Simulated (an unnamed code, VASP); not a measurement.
## One calculation of Al2O3, two programs

File INCAR:

```
SYSTEM = Al2O3
ALGO = Normal
EDIFF = 1E-6
ENCUT = 600
GGA = CA
GGA_COMPAT = .False.
ISIF = 2
ISMEAR = 0
LASPH = .True.
LCHARG = .True.
LELF = .True.
LREAL = .False.
LVHAR = .True.
LWAVE = .False.
NBANDS = 20
NELM = 120
PREC = Accurate
SIGMA = 0.01
```

The input KPOINTS:

```
k-points
0
Gamma
  8 8 8
  0 0 0
```

The input POSCAR:

```
Al2O3
1.0
    1.5008432500      0.8665122500      5.7667137800
   -1.5008432500      0.8665122500      5.7667137800
    0.0000000000     -1.7330245100      5.7667137800
Al O
2 3
Direct
    0.8070612800      0.8070612800      0.8070612800
    0.3067396100      0.3067396100      0.3067396100
    0.9718274100      0.9718274100      0.9718274100
    0.4178758700      0.4178758700      0.4178758700
    0.1934948100      0.1934948100      0.1934948100
```

Input for the unnamed code:

```yaml
crystal:
  lattice:
    - [1.50084325, 0.86651225, 5.76671378]
    - [-1.50084325, 0.86651225, 5.76671378]
    - [0.0, -1.73302451, 5.76671378]
  atoms:
    - { symbol: Al, position: [0.80706128, 0.80706128, 0.80706128] }
    - { symbol: Al, position: [0.30673961000000005, 0.30673961, 0.30673961] }
    - { symbol: O, position: [0.9718274099999998, 0.9718274099999998, 0.9718274099999998] }
    - { symbol: O, position: [0.41787587, 0.41787587, 0.41787587] }
    - { symbol: O, position: [0.19349481, 0.19349481, 0.19349480999999996] }
kpoints:
  mp_grid:
    grid: [8, 8, 8]
hamiltonian:
  xc: lda
  pseudopotentials:
    kind: paw
scf:
  occupations:
    method: fixed
output:
  eigenvalues: true
```

Alike in both runs: task single point; functional LDA; k mesh 8 × 8 × 8; no spin polarisation.

|  | VASP | unnamed code |
| --- | --- | --- |
| version | VASP 6.6.1 | unnamed code |
| potentials or method | VASP PAW LDA potentials, release 64 (Al, O), cutoff 600 eV | plane waves, PAW |
| occupations | gaussian, width 0.01 eV | fixed |
| valence electrons in the cell | 24 | 24 |

|  | VASP | unnamed code | unnamed code less VASP |
| --- | --- | --- | --- |
| gap on the k mesh at the Fermi level (eV) | 4.22 | 4.22 | -0.005 |

LDA's correlation is that of Perdew and Zunger in VASP and of Perdew and Wang (1992) in the unnamed code.
